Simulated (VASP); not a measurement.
SbAs, 2 atoms in the cell. The cell holds a slab with vacuum, 2 atoms: a = 3.830 Å, b = 3.830 Å, c = 28.000 Å, α = 90.00°, β = 90.00°, γ = 120.00°. 

| Quantity | Value |
| --- | --- |
| Program | VASP 6.6.1 |
| Task | single point |
| Functional | PBE |
| Dispersion | D3(BJ) |
| Potentials or basis | VASP PAW PBE potentials, release 64 (As, Sb) |
| Cutoff | 400 eV |
| k mesh | 9 × 9 × 1 |
| Occupations | gaussian, width 0.02 eV |
| Spin | no spin polarisation |
| Dipole correction | yes |
| Further INCAR settings | ALGO = Normal; EDIFF = 1e-06; NBANDS = 12; NELMDL = -8 |

Potentials or basis: VASP PAW PBE potentials, release 64 (As, Sb).

Launch:

```console
$ cat potpaw_PBE.64/As/POTCAR potpaw_PBE.64/Sb/POTCAR > POTCAR
$ mpirun -np 1 vasp_std > vasp.out
```

Hardware: 1 thread of Intel(R) Xeon(R) 6975P-C (Granite Rapids), with other jobs on the host.

**Question.** Estimate the wall time of this run.

**Answer.** Wall time 36 s on 1 thread of Intel(R) Xeon(R) 6975P-C (Granite Rapids), on a shared host, peak memory 0.38 GiB. Counts: scf iterations 26, k points 12.
